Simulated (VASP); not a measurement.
Set up this calculation in VASP 6.6.1, as the native input.

* Task: single point
* Functional: PBE
* Potentials or basis: VASP PAW PBE potentials, release 64 (Li_sv, Cl)
* Cutoff: 750 eV
* k mesh: 6 × 6 × 6
* Occupations: gaussian, width 0.01 eV
* Spin: no spin polarisation
* Dipole correction: no
* Further INCAR settings: ALGO = Normal; EDIFF = 1e-06; NBANDS = 12

The structure of LiCl lies in POSCAR:

```
LiCl
1.0
    0.0000000000      2.5901654140      2.5901654140
    2.5901654140      0.0000000000      2.5901654140
    2.5901654140      2.5901654140      0.0000000000
Li Cl
1 1
Direct
    0.0000000000      0.0000000000      0.0000000000
    0.5000000000      0.5000000000      0.5000000000
```

One way to write it, as run:

INCAR

```
PREC     = Accurate       # precision mode
ENCUT    = 750            # plane-wave cutoff, eV
EDIFF    = 1E-6           # SCF threshold, eV
ISMEAR   = 0              # smearing method
SIGMA    = 0.01           # smearing width, eV
LREAL    = F              # projectors in reciprocal space
LASPH    = T              # aspherical terms in the spheres
NELM     = 120            # most SCF steps
ALGO     = Normal         # electronic algorithm
ISIF     = 2              # what is computed and relaxed
LWAVE    = F              # write WAVECAR
LCHARG   = F              # write CHGCAR
GGA      = PE             # functional
NBANDS   = 12             # bands
GGA_COMPAT= F
```

KPOINTS

```
Automatic mesh
0
Gamma
  6 6 6
```

Potentials or basis: VASP PAW PBE potentials, release 64 (Li_sv, Cl).

Command:

```bash
$ cat potpaw_PBE.64/Li_sv/POTCAR potpaw_PBE.64/Cl/POTCAR > POTCAR
$ mpirun -np 1 vasp_std > vasp.out
```

Results of the run:

```
Pressure               : -0.6 GPa
Band gap on the k mesh : 6.17 eV
```

Run time: 12 s on 1 thread of Intel(R) Xeon(R) Processor (Emerald Rapids), on a shared host, peak memory 0.19 GiB.
